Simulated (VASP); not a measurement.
Set up this calculation in VASP 6.6.1, as the native input.

| Property | Result |
| --- | --- |
| Task | single point |
| Functional | LDA |
| Potentials or basis | VASP PAW LDA potentials, release 64 (Si, C, H) |
| Cutoff | 520 eV |
| k mesh | 4 × 4 × 1 |
| Occupations | gaussian, width 0.05 eV |
| Spin | no spin polarisation |
| Dipole correction | yes |
| Further INCAR settings | LREAL = Auto; ALGO = Normal; EDIFF = 1e-06; NBANDS = 64 |

The structure of Si3H2C2 lies in POSCAR:

```
Si3H2C2
1.0
    6.1223116280      0.0000000000      0.0000000000
    0.0000000000      6.1223116280      0.0000000000
    0.0000000000      0.0000000000     18.0336064671
Si C H
12 8 8
Direct
    0.2500000000      0.2500000000      0.2691906584
    0.2500000000      0.7500000000      0.2691906584
    0.7500000000      0.2500000000      0.2691906584
    0.7500000000      0.7500000000      0.2691906584
    0.5022716087      0.5052544339      0.3886879381
    0.5022716087     -0.0052544339      0.3886879381
   -0.0022719616      0.5052543269      0.3886879367
   -0.0022719616     -0.0052543269      0.3886879367
    0.7500001823      0.7500000000      0.5114458166
    0.7500008792      0.2500000000      0.5123711568
    0.2499992528      0.7500000000      0.5120561097
    0.2499998419      0.2500000000      0.4887662592
    0.7500000000      0.5000000000      0.3292053881
    0.7500000000      0.0000000000      0.3292053881
    0.2500000000      0.5000000000      0.3292053881
    0.2500000000      0.0000000000      0.3292053881
   -0.0007569539      0.7500000000      0.4471308221
   -0.0116603651      0.2500000000      0.4420325396
    0.5007560427      0.7500000000      0.4471312064
    0.5116604445      0.2500000000      0.4420328974
    0.1018236707      0.2500000000      0.2043633518
    0.3981348503      0.2500000000      0.2043580857
    0.3981348503      0.7500000000      0.2043580857
    0.1018236707      0.7500000000      0.2043633518
    0.6018651497      0.2500000000      0.2043580857
    0.8981763293      0.2500000000      0.2043633518
    0.8981763293      0.7500000000      0.2043633518
    0.6018651497      0.7500000000      0.2043580857
```

One way to write it, as run:

INCAR

```
SYSTEM = Si3H2C2
ALGO = Normal
DIPOL = 0.5 0.5 0.335
EDIFF = 1E-6
ENCUT = 520
IDIPOL = 3
ISIF = 2
ISMEAR = 0
LASPH = .TRUE.
LCHARG = .FALSE.
LDIPOL = .TRUE.
LREAL = Auto
LWAVE = .FALSE.
NBANDS = 64
NELM = 100
PREC = Accurate
SIGMA = 0.05
```

KPOINTS

```
k-points
0
G
  4 4 1
  0 0 0
```

Potentials or basis: VASP PAW LDA potentials, release 64 (Si, C, H).

Command:

```bash
$ cat potpaw_LDA.64/Si/POTCAR potpaw_LDA.64/C/POTCAR potpaw_LDA.64/H/POTCAR > POTCAR
$ mpirun -np 1 vasp_std > vasp.out
```

It gave:

The largest force is 2.884 eV/Å and the band gap on the k mesh is zero (bands 44 and 45 overlap by 1.20 eV).

It took 30 min on 1 thread of Intel Xeon 8259CL, with other jobs on the host, peak memory 0.61 GiB.
